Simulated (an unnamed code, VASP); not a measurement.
Ta3AsAu2O13: VASP beside the unnamed code

INCAR

```
SYSTEM = Ta3AsAu2O13
PREC = Accurate ; ENCUT = 520
EDIFF = 1E-7 ; ISMEAR = -1
SIGMA = 0.05 ; LREAL = Auto
LASPH = .True. ; NELM = 60
ALGO = Normal ; ISIF = 2
LWAVE = .False. ; LCHARG = .False.
GGA = PE ; NBANDS = 84
```

Contents of KPOINTS:

```
Automatic mesh
0
Gamma
  4 4 2
  0 0 0
```

The input POSCAR:

```
Ta3AsAu2O13
1.0
    5.3407426482      0.0000000000      0.0000000000
   -2.6703713241      4.6252235668      0.0000000000
    0.0000000000      0.0000000000      9.3834749271
Ta As Au O
3 1 2 13
Direct
    0.0000000000      0.0000000000      0.1940800000
    0.0000000000      0.0000000000      0.8059200000
    0.6666700000      0.3333300000      0.0000000000
    0.0000000000      0.0000000000      0.5000000000
    0.3333300000      0.6666700000      0.2742800000
    0.3333300000      0.6666700000      0.7257200000
    0.0000000000      0.0000000000      0.0000000000
    0.2394700000      0.9712900000      0.3640200000
    0.0287100000      0.2681800000      0.3640200000
    0.7318200000      0.7605300000      0.3640200000
    0.2394700000      0.9712900000      0.6359800000
    0.0287100000      0.2681800000      0.6359800000
    0.7318200000      0.7605300000      0.6359800000
    0.3845200000      0.3342500000      0.8584400000
    0.6657500000      0.0502600000      0.8584400000
    0.9497400000      0.6154800000      0.8584400000
    0.3845200000      0.3342500000      0.1415600000
    0.6657500000      0.0502600000      0.1415600000
    0.9497400000      0.6154800000      0.1415600000
```

input.yaml

```yaml
crystal:
  lattice:
    - [5.3407426482, 0.0, 0.0]
    - [-2.6703713241, 4.6252235668, 0.0]
    - [0.0, 0.0, 9.3834749271]
  atoms:
    - { symbol: Ta, position: [0.0, 0.0, 0.19408] }
    - { symbol: Ta, position: [0.0, 0.0, 0.80592] }
    - { symbol: Ta, position: [0.66667, 0.33333, 0.0] }
    - { symbol: As, position: [0.0, 0.0, 0.5] }
    - { symbol: Au, position: [0.33333, 0.66667, 0.27428] }
    - { symbol: Au, position: [0.33333, 0.66667, 0.72572] }
    - { symbol: O, position: [0.0, 0.0, 0.0] }
    - { symbol: O, position: [0.23947, 0.97129, 0.36402] }
    - { symbol: O, position: [0.02871, 0.26818, 0.36402] }
    - { symbol: O, position: [0.73182, 0.76053, 0.36402] }
    - { symbol: O, position: [0.23947, 0.97129, 0.63598] }
    - { symbol: O, position: [0.02871, 0.26818, 0.63598] }
    - { symbol: O, position: [0.73182, 0.76053, 0.63598] }
    - { symbol: O, position: [0.38452, 0.33425, 0.85844] }
    - { symbol: O, position: [0.66575, 0.05026, 0.85844] }
    - { symbol: O, position: [0.94974, 0.61548, 0.85844] }
    - { symbol: O, position: [0.38452, 0.33425, 0.14156] }
    - { symbol: O, position: [0.66575, 0.05026, 0.14156] }
    - { symbol: O, position: [0.94974, 0.61548, 0.14156] }
kpoints:
  mp_grid: { grid: [4, 4, 2] }
scf:
  occupations: { method: fermi_dirac, width: 0.05 }
hamiltonian:
  xc: pbe
  pseudopotentials: { kind: all_electron, lapw: { basis_error: 0.003 } }
output:
  forces: true
  stress: true
  eigenvalues: true
```

Change from the starting cell: volume scaled by 0.94.

Alike in both runs: task single point; functional PBE; k mesh 4 × 4 × 2; occupations fermi-dirac, width 0.05 eV; no spin polarisation.

|  | VASP | unnamed code |
| --- | --- | --- |
| version | VASP 6.6.1 | unnamed code |
| potentials or method | VASP PAW PBE potentials, release 64 (Ta_pv, As, Au, O), cutoff 520 eV | all-electron LAPW, scalar-relativistic |

The unnamed code gave:

| Item | Value |
| --- | --- |
| gap on the k mesh at the Fermi level (eV) | none |
| pressure (GPa) | 13.1 |
| traceless stress, the component that is largest in VASP (GPa) | 2.27 |
| rms of the force components (eV/Å) | 0.356 |

Problem. What did VASP give for the same quantities?

Solution. gap on the k mesh at the Fermi level (eV): none; pressure (GPa): 13.9; traceless stress, the component that is largest in VASP (GPa): 2.75; rms of the force components (eV/Å): 0.389.

Atom by atom the forces differ by 0.040 eV/Å (rms over components). A gap of «none» marks a metal or a gap that the smearing closes. The unnamed code ran all-electron here, and VASP with PAW potentials.

Neither program's run includes spin-orbit coupling. Noted on the unnamed code's run: the k mesh is thin for a metal, which can move the energy by tens of meV per atom.

Cost of the runs:

|  | VASP | unnamed code |
| --- | --- | --- |
| wall time | not given | 126 s |
| run on | 1 core | 8 threads |
| processor | Intel Xeon 6975P-C (Granite Rapids) | Intel Xeon Platinum 8375C (Ice Lake) |
| launch command | `mpirun -np 1 vasp_std > vasp.out` | `dft run input.yaml --threads 8 --pin off --max-ram 30720MiB --backend cpu --events-out ev --progress --plain --runs-dir out` |

Each time is that of a single run on a shared host, so it is rough. A run may also have computed things that aren't shown. The unnamed code was a development build.
